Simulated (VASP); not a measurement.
Input of a VASP 6.6.1 run:

File INCAR:

```
PREC     = Accurate       # precision mode
ENCUT    = 420            # plane-wave cutoff, eV
EDIFF    = 1E-6           # SCF threshold, eV
ISMEAR   = 1              # smearing method
SIGMA    = 0.1            # smearing width, eV
LREAL    = F              # projectors in reciprocal space
LASPH    = T              # aspherical terms in the spheres
NELM     = 120            # most SCF steps
ALGO     = Normal         # electronic algorithm
ISIF     = 2              # what is computed and relaxed
LWAVE    = F              # write WAVECAR
LCHARG   = T              # write CHGCAR
LDIPOL   = T            
IDIPOL   = 3            
DIPOL    = 0.5 0.5 0.500
GGA      = PE             # functional
LELF     = T              # ELF
LVHAR    = T            
LVACPOTAV= T            
NBANDS   = 48             # bands
GGA_COMPAT= F            
NELMDL   = -8
```

The input KPOINTS:

```
Automatic mesh
0
Gamma
  7 7 1
```

POSCAR

```
B3W2
1.0
    3.0200014205      0.0000000000      0.0000000000
   -1.5100007102      2.6153979496      0.0000000000
    0.0000000000      0.0000000000     24.1500000000
W B
4 6
Direct
    0.0000000000      0.0000000000      0.3105590062
    0.0000000000      0.0000000000      0.4368530021
    0.0000000000      0.0000000000      0.5631469979
    0.0000000000      0.0000000000      0.6894409938
    0.3333333333      0.6666666666      0.3737060041
    0.6666666667      0.3333333334      0.3737060041
    0.3333333333      0.6666666666      0.5000000000
    0.6666666667      0.3333333334      0.5000000000
    0.3333333333      0.6666666666      0.6262939959
    0.6666666667      0.3333333334      0.6262939959
```

Potentials or basis: VASP PAW PBE potentials, release 64 (W_sv, B).

The run is started by

```console
$ cat potpaw_PBE.64/W_sv/POTCAR potpaw_PBE.64/B/POTCAR > POTCAR
$ mpirun -np 1 vasp_std > vasp.out
```

Problem. Estimate the band gap on the k mesh.

Solution. Zero (bands 37 and 38 overlap by 1.62 eV).

Problem. What does it give for the largest force?

Solution. 1.569 eV/Å.

Forces on the atoms (eV/Å):
```
W    0.000  0.000  0.910
W    0.000  0.000  0.043
W    0.000  0.000 -0.043
W    0.000  0.000 -0.910
B    0.000  0.000 -1.569
B    0.000  0.000 -1.569
B    0.000  0.000  0.000
B    0.000  0.000  0.000
B    0.000  0.000  1.569
B    0.000  0.000  1.569
```

Caveat: spin-orbit coupling is left out, which moves the levels of the heavy elements.

Run time: the PBE single point behind this (10 atoms in its input) took 2.3 min (wall time) on one MPI rank of Intel Xeon (Emerald Rapids). The host was shared with other jobs, which can slow a run.
